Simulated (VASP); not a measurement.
Here is a VASP 6.6.1 calculation.

Contents of INCAR:

```
SYSTEM = SnS2
PREC = Accurate
ENCUT = 400
EDIFF = 1E-6
ISMEAR = 0
SIGMA = 0.02
LREAL = .FALSE.
LASPH = .TRUE.
NELM = 120
ALGO = Normal
ISIF = 2
LWAVE = .FALSE.
LCHARG = .TRUE.
LDIPOL = .TRUE.
IDIPOL = 3
DIPOL = 0.5 0.5 0.500
GGA = PE
IVDW = 12
LELF = .TRUE.
LVHAR = .TRUE.
LVACPOTAV = .TRUE.
NBANDS = 20
GGA_COMPAT = .FALSE.
NELMDL = -8
```

File KPOINTS:

```
Automatic mesh
0
G
  9 9 1
  0 0 0
```

The input POSCAR:

```
SnS2
1.0
    3.4450000000      0.0000000000      0.0000000000
   -1.7225000000      2.9834575160      0.0000000000
    0.0000000000      0.0000000000     31.9155374534
S Sn
2 1
Direct
    0.0000000000      0.0000000000      0.4510883440
    0.6666666667      0.3333333333      0.5489403700
    0.3333333333      0.6666666667      0.5000147224
```

Potentials or basis: VASP PAW PBE potentials, release 64 (S, Sn_d).

Run with:

```bash
$ cat potpaw_PBE.64/S/POTCAR potpaw_PBE.64/Sn_d/POTCAR > POTCAR
$ mpirun -np 1 vasp_std > vasp.out
```

Task: Estimate the dispersion energy per atom.

Result: -0.260 eV.

Task: Predict the ionisation potential of the upper face.

Result: 6.11 eV.

Forces in eV/Å, atoms in the order of the input:
```
S    0.000  0.000  0.047
S    0.000  0.000 -0.047
Sn   0.000  0.000  0.000
```

Time and hardware: the PBE+D3(BJ) single point behind this (3 atoms in its input) took 1.9 min of wall time on one MPI rank of AMD EPYC 9R45 (Zen 5). The host was shared, so the time is rough.
